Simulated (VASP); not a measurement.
# Fe (P6/mmm) in VASP: notebook, part 2 of 2

VASP 6.6.1. The steps go on from the part before.

### 3 Single point, BLYP, collinear spin, ferromagnetic start (13.05 Å³/atom)

This run uses another cell than the first one, of 13.05 Å³/atom.

The input, INCAR:

```
SYSTEM = Fe
  AGGAC = 1.0
  AGGAX = 1.0
  ALDAC = 0.0
  ALDAX = 1.0
  ALGO = Normal
  EDIFF = 1E-7
  ENCUT = 520
  GGA = B5
  ISIF = 2
  ISMEAR = -1
  ISPIN = 2
  LASPH = .TRUE.
  LCHARG = .FALSE.
  LMAXMIX = 4
  LORBIT = 11
  LREAL = .FALSE.
  LWAVE = .FALSE.
  MAGMOM = 2.612 2.481 2.481
  NBANDS = 23
  NELM = 150
  PREC = Accurate
  SIGMA = 0.05
```

The input, KPOINTS:

```
k-points
0
G
  10 10 15
  0 0 0
```

The input, POSCAR:

```
Fe
1.0
    4.3035377605      0.0000000000      0.0000000000
   -2.1517688803      3.7269730268      0.0000000000
    0.0000000000      0.0000000000      2.4418165265
Fe
3
Direct
    1.0000000000      0.0000000000      0.0000000000
    0.3333333333      0.6666666667      0.5000000000
    0.6666666667      0.3333333333      0.5000000000
```

Potentials or basis: VASP PAW PBE potentials, release 64 (Fe).

Launch:

```
$ cat potpaw_PBE.64/Fe/POTCAR > POTCAR
$ mpirun -np 1 vasp_std > vasp.out
```

It took 5.4 min on 1 thread of Intel Xeon 8259CL, shared host; peak memory 0.26 GiB.

Results (log left out):

- Free energy: -21.0216 eV
- Pressure: -4.6 GPa
- Net moment: 7.77 μB per cell
- Site moments: Fe +2.63, +2.58 (each value once) μB
- Valence electrons inside the program's atomic spheres: Fe 7.04, 7.11 (each value once)

Stress tensor (GPa, compression positive):
```
-4.43  0.00  0.00
 0.00 -4.43  0.00
 0.00  0.00 -4.85
```

Levels at points of the mesh, in eV from the Fermi level:
Spin up:
| k point | band 14 | band 15 | band 16 | band 17 | band 18 | band 19 |
| --- | --- | --- | --- | --- | --- | --- |
| (0.00, 0.00, 0.00) | -1.54 | -0.69 | -0.69 | 5.29 | 5.29 | 5.31 |
| (0.50, 0.00, 0.00) | -0.93 | -0.90 | -0.76 | -0.60 | 0.06 | 5.38 |
Spin down:
```csv
k point,band 5,band 6,band 7,band 8,band 9,band 10,band 11,band 12
"(0.00, 0.00, 0.00)",-1.42,-1.40,-1.40,-0.88,0.20,0.20,1.29,1.29
"(0.50, 0.00, 0.00)",-1.45,-1.09,-0.89,-0.68,0.20,0.82,1.33,1.39
```

Caveat: the cell stands under tension; the PAW data sets were made with another functional, which shifts forces and pressure a little.

### 4 Single point, BLYP, collinear spin, ferromagnetic start (13.56 Å³/atom)

This run uses another cell than the first one, of 13.56 Å³/atom.

The input, INCAR:

```
AGGAC = 1.0
AGGAX = 1.0
ALDAC = 0.0
ALDAX = 1.0
ALGO = Normal
EDIFF = 1E-7
ENCUT = 520
GGA = B5
ISIF = 2
ISMEAR = -1
ISPIN = 2
LASPH = True
LCHARG = False
LMAXMIX = 4
LORBIT = 11
LREAL = False
LWAVE = False
MAGMOM = 2.612 2.481 2.481
NBANDS = 23
NELM = 150
PREC = Accurate
SIGMA = 0.05
```

The input, KPOINTS:

```
k-points
0
Gamma
  10 10 15
```

The input, POSCAR:

```
Fe
1.0
    4.3580187057      0.0000000000      0.0000000000
   -2.1790093528      3.7741549093      0.0000000000
    0.0000000000      0.0000000000      2.4727288781
Fe
3
Direct
    1.0000000000      0.0000000000      0.0000000000
    0.3333333333      0.6666666667      0.5000000000
    0.6666666667      0.3333333333      0.5000000000
```

Potentials or basis: VASP PAW PBE potentials, release 64 (Fe).

Launch:

```
$ cat potpaw_PBE.64/Fe/POTCAR > POTCAR
$ mpirun -np 1 vasp_std > vasp.out
```

OUTCAR:

```text
EDIFF = 1E-7
   ENCUT = 520
   GGA = B5
   ISIF = 2
   ISMEAR = -1
   ISPIN = 2
   LASPH = True
   LORBIT = 11
   LREAL = False
   NELM = 150
   PREC = Accurate

 ion  position               nearest neighbor table
   1  0.000  0.000  0.000-   2 2.80   3 2.80   2 2.80   3 2.80   2 2.80   2 2.80   3 2.80   3 2.80
                             3 2.80   3 2.80   2 2.80   2 2.80
   2  0.333  0.667  0.500-   3 2.52   3 2.52   3 2.52   1 2.80   1 2.80   1 2.80   1 2.80   1 2.80
                             1 2.80
   3  0.667  0.333  0.500-   2 2.52   2 2.52   2 2.52   1 2.80   1 2.80   1 2.80   1 2.80   1 2.80
                             1 2.80

  LATTYP: Found a hexagonal cell.
 ALAT       =     4.3580187057
 C/A-ratio  =     0.5673974907

[... 1472 lines left out ...]
      direct lattice vectors                 reciprocal lattice vectors
     4.358018706  0.000000000  0.000000000     0.229462072  0.132479989  0.000000000
    -2.179009353  3.774154909  0.000000000     0.000000000  0.264959978  0.000000000
     0.000000000  0.000000000  2.472728878     0.000000000  0.000000000  0.404411502

 POSITION                                       TOTAL-FORCE (eV/Angst)
 -----------------------------------------------------------------------------------
      0.00000      0.00000      0.00000         0.000000     -0.000000      0.000000
     -0.00000      2.51610      1.23636         0.000000     -0.000000     -0.000000
      2.17901      1.25805      1.23636        -0.000000      0.000000      0.000000
 -----------------------------------------------------------------------------------
    total drift:                               -0.000000      0.000000      0.000000

  FREE ENERGIE OF THE ION-ELECTRON SYSTEM (eV)
  ---------------------------------------------------
  free  energy   TOTEN  =       -20.9616356296 eV

  energy  without entropy=      -20.9351671414  energy(sigma->0) =      -20.94840139

 total charge

# of ion       s       p       d       tot
------------------------------------------
    1        0.421   0.392   6.169   6.982
    2        0.443   0.393   6.216   7.051
    3        0.443   0.393   6.216   7.051
--------------------------------------------------
tot          1.307   1.177  18.601  21.085

 magnetization (x)

# of ion       s       p       d       tot
------------------------------------------
    1       -0.012  -0.047   2.750   2.692
    2       -0.012  -0.032   2.706   2.663
    3       -0.012  -0.032   2.706   2.663
--------------------------------------------------
tot         -0.035  -0.110   8.163   8.018
```

stdout:

```text
POSCAR found type information on POSCAR Fe
 POSCAR found :  1 types and       3 ions
 scaLAPACK will be used
 -----------------------------------------------------------------------------
|                                                                             |
|                                                                             |
|     You enforced a specific xc type in the INCAR file but a different       |
|     I HOPE YOU KNOW WHAT YOU ARE DOING!                                     |
|                                                                             |
 -----------------------------------------------------------------------------

 LDA part: xc-table for (Slater(with rela. corr.)+VWN5), standard interpolation
 POSCAR, INCAR and KPOINTS ok, starting setup
 FFT: planning ... GRIDC
 FFT: planning ... GRID_SOFT
 FFT: planning ... GRID
 WAVECAR not read
 entering main loop
```

It took 5.7 min on 1 thread of Intel Xeon 8259CL, shared host; peak memory 0.27 GiB.

What came out:

- Free energy: -20.9616 eV
- Pressure: -8.2 GPa
- Band gap on the k mesh: zero (filled and empty bands overlap)
- Net moment: 8.00 μB per cell
- Site moments: Fe +2.69, +2.66 (each value once) μB
- Valence electrons inside the program's atomic spheres: Fe 6.98, 7.05 (each value once)

Caveat: the cell stands under tension; the PAW data sets were made with another functional, which shifts forces and pressure a little.

### 5 Summary

| cell | gap on the mesh (eV) | pressure (GPa) | moment (μB) |
| --- | --- | --- | --- |
| a = 4.248, b = 4.248, c = 2.410 Å, angles 90.0, 90.0, 120.0°, 3 atoms | none | -0.1 | 7.53 |
| a = 4.304, b = 4.304, c = 2.442 Å, angles 90.0, 90.0, 120.0°, 3 atoms | none | -4.6 | 7.77 |
| a = 4.358, b = 4.358, c = 2.473 Å, angles 90.0, 90.0, 120.0°, 3 atoms | none | -8.2 | 8.00 |

Alike in all rows: task single point; level BLYP; potentials or basis VASP PAW PBE potentials, release 64 (Fe); spin collinear, ferromagnetic start; k mesh 10 × 10 × 15; cutoff (eV) 520; smearing fermi-dirac 0.05 eV.

Caveats: the PAW data sets were made with another functional, which shifts forces and pressure a little; the cell stands under tension (at least some runs).

Total energies depend on the potentials used, so only differences within one code and one set of settings carry meaning.
